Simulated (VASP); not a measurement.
# HfN (Fm-3m) in VASP: further runs

Runs on HfN. Level: LDA. Tasks: single point, relaxation of cell and atoms.

All numbers are computed with VASP 6.6.1; they aren't measurements. Logs are shortened: lines on timing, memory, paths and dates and some standing lists are left out, and cuts for length are marked.

**1. The cell of the first run**

The structure is cubic, space group Fm-3m (No. 225). Conventional cell: a = 4.468 Å, b = 4.468 Å, c = 4.468 Å, α = 90.00°, β = 90.00°, γ = 90.00°. Within 3.0 Å of Hf (site symmetry m-3m) lie 6 N at 2.23 Å. Within 3.0 Å of N (site symmetry m-3m) lie 6 Hf at 2.23 Å.

**2. Single point, LDA**

INCAR

```
PREC = Accurate
ENCUT = 600
EDIFF = 1E-6
ISMEAR = 0
SIGMA = 0.1
LREAL = F
LASPH = T
NELM = 120
ALGO = Normal
ISIF = 2
LWAVE = F
LCHARG = F
NBANDS = 14
GGA_COMPAT = F
```

KPOINTS

```
regular mesh
0
Gamma
  16 16 16
```

POSCAR

```
HfN
1.0
    0.0000000000      2.2341135812      2.2341135812
    2.2341135812      0.0000000000      2.2341135812
    2.2341135812      2.2341135812      0.0000000000
Hf N
1 1
Direct
    0.0000000000      0.0000000000      0.0000000000
    0.5000000000      0.5000000000      0.5000000000
```

Potentials or basis: VASP PAW LDA potentials, release 64 (Hf_pv, N).

Command:

```sh
$ cat potpaw_LDA.64/Hf_pv/POTCAR potpaw_LDA.64/N/POTCAR > POTCAR
$ mpirun -np 1 vasp_std > vasp.out
```

OUTCAR:

```text
PREC = Accurate
   ENCUT = 600
   EDIFF = 1E-6
   ISMEAR = 0
   LREAL = F
   LASPH = T
   NELM = 120
   ISIF = 2

 ion  position               nearest neighbor table
   1  0.000  0.000  0.000-   2 2.23   2 2.23   2 2.23   2 2.23   2 2.23   2 2.23
   2  0.500  0.500  0.500-   1 2.23   1 2.23   1 2.23   1 2.23   1 2.23   1 2.23

  LATTYP: Found a face centered cubic cell.
 ALAT       =     4.4682271624

  Lattice vectors:

 A1 = (   0.0000000000,   2.2341135812,   2.2341135812)
 A2 = (   2.2341135812,   0.0000000000,   2.2341135812)
 A3 = (   2.2341135812,   2.2341135812,   0.0000000000)

Analysis of symmetry for initial positions (statically):
=====================================================================
 Subroutine PRICEL returns:
 Original cell was already a primitive cell.

 Routine SETGRP: Setting up the symmetry group for a
 face centered cubic supercell.

 Subroutine GETGRP returns: Found 48 space group operations
 (whereof 48 operations were pure point group operations)
 out of a pool of 48 trial point group operations.

The static configuration has the point symmetry O_h .

Analysis of symmetry for dynamics (positions and initial velocities):
=====================================================================
 Subroutine PRICEL returns:
 Original cell was already a primitive cell.

 Routine SETGRP: Setting up the symmetry group for a
 face centered cubic supercell.

 Subroutine GETGRP returns: Found 48 space group operations
 (whereof 48 operations were pure point group operations)
 out of a pool of 48 trial point group operations.

The dynamic configuration has the point symmetry O_h .

 Subroutine INISYM returns: Found 48 space group operations
 (whereof 48 operations are pure point group operations),
 and found     1 'primitive' translations

----------------------------------------------------------------------------------------

                                     Primitive cell

  volume of cell :      22.3021

  direct lattice vectors                    reciprocal lattice vectors
     0.000000000  2.234113581  2.234113581    -0.223802408  0.223802408  0.223802408
     2.234113581  0.000000000  2.234113581     0.223802408 -0.223802408  0.223802408
     2.234113581  2.234113581  0.000000000     0.223802408  0.223802408 -0.223802408

  length of vectors
     3.159513726  3.159513726  3.159513726     0.387637142  0.387637142  0.387637142

  position of ions in fractional coordinates (direct lattice)
     0.000000000  0.000000000  0.000000000
     0.500000000  0.500000000  0.500000000

  ion indices of the primitive-cell ions
   primitive index   ion index
                 1           1
                 2           2

----------------------------------------------------------------------------------------

 KPOINTS: regular mesh

Automatic generation of k-mesh.
 Grid dimensions read from file:
 generate k-points for:   16   16   16

 Generating k-lattice:

  Cartesian coordinates                     Fractional coordinates (reciprocal lattice)
    -0.013987651  0.013987651  0.013987651     0.062500000  0.000000000  0.000000000
     0.013987651 -0.013987651  0.013987651     0.000000000  0.062500000  0.000000000
     0.013987651  0.013987651 -0.013987651     0.000000000  0.000000000  0.062500000

  Length of vectors
     0.024227321  0.024227321  0.024227321

  Shift w.r.t. Gamma in fractional coordinates (k-lattice)
     0.000000000  0.000000000  0.000000000

 Subroutine IBZKPT returns following result:
 ===========================================

 Found    145 irreducible k-points:

 Following reciprocal coordinates:
            Coordinates               Weight
  0.000000  0.000000  0.000000      1.000000
  0.062500  0.000000  0.000000      8.000000
  0.125000  0.000000  0.000000      8.000000
  0.187500  0.000000  0.000000      8.000000
  0.250000  0.000000  0.000000      8.000000
  0.312500  0.000000  0.000000      8.000000
[... 16 lines left out ...]
 -0.125000  0.062500  0.000000     24.000000
 -0.062500  0.062500  0.000000     12.000000
 [... further k-points ...]
   k-points           NKPTS =    145   k-points in BZ     NKDIM =    145   number of bands    NBANDS=     14
   number of dos      NEDOS =    301   number of ions     NIONS =      2
   total plane-waves  NPLWV =  21952
   dimension x,y,z NGX =    28 NGY =   28 NGZ =   28
   dimension x,y,z NGXF=    56 NGYF=   56 NGZF=   56
   ions per type =               1   1
   NGX,Y,Z   is equivalent  to a cutoff of  14.73, 14.73, 14.73 a.u.
   NGXF,Y,Z  is equivalent  to a cutoff of  29.47, 29.47, 29.47 a.u.
 SYSTEM =  unknown system
   PREC   = accura    normal or accurate (medium, high low for compatibility)
   ISTART =      0    job   : 0-new  1-cont  2-samecut
   ICHARG =      2    charge: 1-file 2-atom 10-const
   ISPIN  =      1    spin polarized calculation?
   LNONCOLLINEAR =      F non collinear calculations
   LSORBIT =      F    spin-orbit coupling
   LASPH  =      T    aspherical Exc in radial PAW
   ENCUT  =  600.0 eV  44.10 Ry    6.64 a.u.   6.31  6.31  6.31*2*pi/ulx,y,z
   NELM   =    120;   NELMIN=  2; NELMDL= -5     # of ELM steps
   EDIFF  = 0.1E-05   stopping-criterion for ELM
   LREAL  =      F    real-space projection
   EDIFFG = 0.1E-04   stopping-criterion for IOM
   NSW    =      0    number of steps for IOM
   IBRION =     -1    ionic relax: 0-MD 1-quasi-New 2-CG
   NFREE  =      0    steps in history (QN), initial steepest desc. (CG)
   ISIF   =      2    stress and relaxation
   ISYM   =      2    0-nonsym 1-usesym 2-fastsym
   POTIM  = 0.5000    time-step for ionic-motion
   TEBEG  =    0.0;   TEEND  =   0.0 temperature during run
   PSTRESS=    0.0 pullay stress
   NELECT =      15.0000    total number of electrons
   NUPDOWN=      -1.0000    fix difference up-down
   EMIN   =  10.00;   EMAX   =-10.00  energy-range for DOS
   EFERMI =   0.00;   METHOD = LEGACY
   ISMEAR =     0;   SIGMA  =   0.10  broadening in eV -4-tet -1-fermi 0-gaus
   EFERMI_NEDOS =   21; number of points for ismear=-14 and -15
   IALGO  =     38    algorithm
   IMIX   =      4    mixing-type and parameters
     AMIX     =   0.40;   BMIX     =  1.00
     AMIX_MAG =   1.60;   BMIX_MAG =  1.00
  volume/ion in A,a.u.               =      11.15        75.25
  Fermi-wavevector in a.u.,A,eV,Ry     =   1.434355  2.710538 27.992279  2.057374
  Thomas-Fermi vector in A             =   2.553773
   LORBIT       =      0    0 simple, 1 ext, 2 COOP (PROOUT), +10 PAW based schemes
   GGA     = CA    functional components
   LHFCALC =     F    Hartree Fock is set to
   AEXX    =    0.0000 exact exchange contribution
   IVDW    =     0    specifies the selected vdW correction
   LEPSILON=     F    determine dielectric tensor
   LRPA    =     F    only Hartree local field effects (RPA)
 non-spin polarized calculation
 Gauss-broadening in eV      SIGMA  =   0.10
  energy-cutoff  :      600.00
  volume of cell :       22.30
 maximum number of plane-waves:       757
 NGX is ok and might be reduce to    28

 number of electron      15.0000001 magnetization

 Free energy of the ion-electron system (eV)
  ---------------------------------------------------
  ext. energy  EPLUGINS =         0.00000000
  ---------------------------------------------------
  free energy    TOTEN  =       -23.87274648 eV

  energy without entropy =      -23.86968178  energy(sigma->0) =      -23.87121413

 E-fermi :   8.4923     XC(G=0): -13.1518

 val. band max:        8.4909190272   @ k =  -0.1250   0.0625   0.0000
 cond. band min:       8.5037760344   @ k =   0.3750   0.1250   0.0000
 fundamental gap:      0.0128570073
 Fermi energy:         8.4922935556

 k-point     1 :       0.0000    0.0000    0.0000
  band No.  band energies     occupation
      1     -22.3081      2.00000
      2     -22.3081      2.00000
      3     -22.3081      2.00000
      4      -8.9285      2.00000
      5       5.5127      2.00000
      6       5.5127      2.00000
      7       5.5127      2.00000
      8       8.0878      2.00000
      9       8.0878      2.00000
     10       8.0878      2.00000
     11      10.4881      0.00000
     12      10.4881      0.00000
     13      10.8158      0.00000
     14      18.2275      0.00000

 k-point     2 :       0.0625    0.0000    0.0000
  band No.  band energies     occupation
      1     -22.3553      2.00000
      2     -22.3118      2.00000
      3     -22.3118      2.00000
      4      -8.8287      2.00000
      5       5.1006      2.00000
      6       5.2577      2.00000
      7       5.2577      2.00000
      8       8.2174      1.99990
      9       8.2301      1.99979
     10       8.2301      1.99979
     11      10.8145      0.00000
     12      10.8145      0.00000
     13      11.0946      0.00000
     14      18.5467      0.00000

 k-point     3 :       0.1250    0.0000    0.0000
  band No.  band energies     occupation
      1     -22.4870      2.00000
      2     -22.3226      2.00000
      3     -22.3226      2.00000
      4      -8.5423      2.00000
      5       4.1755      2.00000
      6       4.6741      2.00000
      7       4.6741      2.00000
      8       8.4457      1.49032
      9       8.6006      0.12543
     10       8.6006      0.12543
     11      11.6574      0.00000
     12      11.6574      0.00000
     13      11.8105      0.00000
     14      19.4358      0.00000
[... 324 lines left out ...]
 k-point    23 :      -0.1250    0.0625    0.0000
  band No.  band energies     occupation
      1     -22.5631      2.00000
      2     -22.3625      2.00000
      3     -22.3163      2.00000
      4      -8.3389      2.00000
      5       3.5601      2.00000
      6       4.1755      2.00000
      7       4.6507      2.00000
      8       8.4909      1.01551
      9       8.5703      0.26972
     10       9.3413      0.00000
     11      11.2127      0.00000
     12      12.6228      0.00000
     13      12.6704      0.00000
     14      19.9974      0.00000

 k-point    24 :      -0.0625    0.0625    0.0000
  band No.  band energies     occupation
      1     -22.4205      2.00000
      2     -22.3359      2.00000
      3     -22.3099      2.00000
      4      -8.6688      2.00000
      5       4.4739      2.00000
      6       4.7981      2.00000
      7       5.1367      2.00000
      8       8.2684      1.99845
      9       8.2789      1.99745
     10       8.7410      0.00044
     11      10.7419      0.00000
     12      11.5911      0.00000
     13      11.6985      0.00000
     14      19.0531      0.00000

 [... further k-points ...]

------------------------ aborting loop because EDIFF is reached ----------------------------------------

  FORCE on cell =-STRESS in cart. coord.  units (eV):
  Direction    XX          YY          ZZ          XY          YZ          ZX
  --------------------------------------------------------------------------------------
  -------------------------------------------------------------------------------------
  Total       -0.1836104     -0.1836104     -0.1836104      0.0000000      0.0000000     -0.0000000
  in kB      -13.1905290    -13.1905290    -13.1905290      0.0000000      0.0000000     -0.0000000
  external PRESSURE =     -13.1905290 kB  Pullay stress =       0.0000000 kB

 VOLUME and BASIS-vectors are now :
 -----------------------------------------------------------------------------
  energy-cutoff  :      600.00
  volume of cell :       22.30
      direct lattice vectors                 reciprocal lattice vectors
     0.000000000  2.234113581  2.234113581    -0.223802408  0.223802408  0.223802408
     2.234113581  0.000000000  2.234113581     0.223802408 -0.223802408  0.223802408
     2.234113581  2.234113581  0.000000000     0.223802408  0.223802408 -0.223802408

 POSITION                                       TOTAL-FORCE (eV/Angst)
 -----------------------------------------------------------------------------------
      0.00000      0.00000      0.00000         0.000000      0.000000      0.000000
      2.23411      2.23411      2.23411         0.000000      0.000000     -0.000000
 -----------------------------------------------------------------------------------
    total drift:                                0.000000      0.000000      0.000000

  FREE ENERGIE OF THE ION-ELECTRON SYSTEM (eV)
  ---------------------------------------------------
  free  energy   TOTEN  =       -23.8727464764 eV

  energy  without entropy=      -23.8696817758  energy(sigma->0) =      -23.87121413
```

It took 56 s on 1 thread of Intel Xeon 8481C, shared host; peak memory 0.19 GiB.

Results:

- Free energy: -23.8727 eV
- Pressure: -1.3 GPa
- Band gap on the k mesh: zero (an odd number of electrons rules out a gap without spin polarisation)

Levels at points of the mesh, in eV from the Fermi level:
| k point | band 6 | band 7 | band 8 | band 9 | band 10 | band 11 |
| --- | --- | --- | --- | --- | --- | --- |
| (0.00, 0.00, 0.00) | -2.98 | -2.98 | -0.40 | -0.40 | -0.40 | 2.00 |
| (0.50, 0.00, 0.00) | -6.32 | -6.32 | 3.44 | 3.84 | 3.84 | 4.74 |
| (0.50, 0.50, 0.00) | -3.97 | -3.61 | -3.61 | 4.23 | 5.76 | 5.76 |

Caveat: spin-orbit coupling is left out, which moves the levels of the heavy elements; an odd number of electrons without spin polarisation forces a metal; a magnetic or distorted state may lie lower.

**3. Relaxation of cell and atoms, LDA**

This run uses another cell than the first one, of 11.48 Å³/atom.

INCAR

```
ALGO = Normal
EDIFF = 1E-7
EDIFFG = -0.002
ENCUT = 600
GGA = CA
GGA_COMPAT = F
IBRION = 2
ISIF = 3
ISMEAR = 0
LASPH = T
LCHARG = F
LREAL = F
LWAVE = F
NELM = 120
NELMIN = 4
NSW = 100
PREC = Accurate
SIGMA = 0.1
```

KPOINTS

```
k-points
0
Gamma
  16 16 16
```

POSCAR

```
HfN
1.0
    0.0000000000      2.2558601200      2.2558601200
    2.2558601200      0.0000000000      2.2558601200
    2.2558601200      2.2558601200      0.0000000000
Hf N
1 1
Direct
    0.0000000000      0.0000000000      0.0000000000
    0.5000000000      0.5000000000      0.5000000000
```

Potentials or basis: VASP PAW LDA potentials, release 64 (Hf_pv, N).

Command:

```sh
$ cat potpaw_LDA.64/Hf_pv/POTCAR potpaw_LDA.64/N/POTCAR > POTCAR
$ mpirun -np 1 vasp_std > vasp.out
```

Run time: 2.1 min. Hardware: 1 thread of Intel Xeon 8481C, shared host; peak memory 0.19 GiB.

It converged, with:

```yaml
Free_energy: -23.8739 eV
Relaxed_volume: 11.10 Å³/atom
Relaxed_cell: a = 3.155 Å, b = 3.155 Å, c = 3.155 Å, α = 60.00°, β = 60.00°, γ = 60.00°
Space_group_after_relaxing_to_0.1_Å: Fm-3m (No. 225)
Energy_gained_by_relaxing: 11.6 meV/atom
Ionic_steps: 4
Pressure_after_relaxing: 0.0 GPa
Band_gap_on_the_k_mesh: zero (an odd number of electrons rules out a gap without spin polarisation)
```

Step by step:
```csv
step,energy change (eV),largest force (eV/Å),pressure (GPa),volume (Å³)
1,0.0000,0.0000,-9.58,22.96
2,0.0797,0.0000,24.12,20.75
3,-0.0232,0.0000,-0.24,22.22
4,-0.0232,0.0000,-0.02,22.21
```

Final structure:
```
CELL_PARAMETERS angstrom
0.00000 2.23091 2.23091
2.23091 0.00000 2.23091
2.23091 2.23091 0.00000
ATOMIC_POSITIONS crystal
Hf 0.00000 0.00000 0.00000
N 0.50000 0.50000 0.50000
```

Levels at points of the mesh, in eV from the Fermi level:
| k point | band 4 | band 5 | band 6 | band 7 | band 8 | band 9 | band 10 | band 11 |
| --- | --- | --- | --- | --- | --- | --- | --- | --- |
| (0.00, 0.00, 0.00) | -17.45 | -2.98 | -2.98 | -2.98 | -0.41 | -0.41 | -0.41 | 2.01 |
| (0.50, 0.00, 0.00) | -14.41 | -9.05 | -6.34 | -6.34 | 3.46 | 3.87 | 3.87 | 4.77 |
| (0.50, 0.50, 0.00) | -16.33 | -5.27 | -3.99 | -3.61 | -3.61 | 4.26 | 5.79 | 5.79 |

Caveat: spin-orbit coupling is left out, which moves the levels of the heavy elements; an odd number of electrons without spin polarisation forces a metal; a magnetic or distorted state may lie lower.
